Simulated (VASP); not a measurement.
Wanted: the native input for a VASP 6.6.1 run.

```yaml
Task: single point
Functional: PBEsol
Potentials_or_basis: VASP PAW PBE potentials, release 64 (W_sv, Si)
Cutoff: 520 eV
k_mesh: 15 × 15 × 15
Occupations: fermi-dirac, width 0.05 eV
Spin: no spin polarisation
Dipole_correction: no
Further_INCAR_settings: ALGO = Normal; EDIFF = 1e-06; NBANDS = 18
```

The structure of Si2W (MoSi2 type) lies in POSCAR:

```
Si2W
1.0
   -1.5291697356      1.5291697356      3.7709092459
    1.5291697356     -1.5291697356      3.7709092459
    1.5291697356      1.5291697356     -3.7709092459
W Si
1 2
Direct
    0.0000000000      0.0000000000      0.0000000000
    0.3326049214      0.3326049214      0.0000000000
   -0.3326049214     -0.3326049214      0.0000000000
```

The input as run:

INCAR

```
SYSTEM = Si2W
PREC = Accurate
ENCUT = 520
EDIFF = 1E-6
ISMEAR = -1
SIGMA = 0.05
LREAL = .False.
LASPH = .True.
NELM = 100
ALGO = Normal
ISIF = 2
LWAVE = .False.
LCHARG = .False.
GGA = PS
NBANDS = 18
```

KPOINTS

```
regular mesh
0
Gamma
  15 15 15
  0 0 0
```

Potentials or basis: VASP PAW PBE potentials, release 64 (W_sv, Si).

The run is started by

```sh
$ cat potpaw_PBE.64/W_sv/POTCAR potpaw_PBE.64/Si/POTCAR > POTCAR
$ mpirun -np 1 vasp_std > vasp.out
```

It gave:

```json
{"Pressure": "39.6 GPa", "Largest force": "0.008 eV/Å", "Band gap on the k mesh": "zero (bands 11 and 12 overlap by 1.60 eV)"}
```

Caveat: the cell stands under pressure; the PAW data sets were made with another functional, which shifts forces and pressure a little; spin-orbit coupling is left out, which moves the levels of the heavy elements.

It took 96 s on 1 thread of AMD EPYC 9R45 96-Core Processor (Zen 5), with other jobs on the host, peak memory 0.28 GiB.
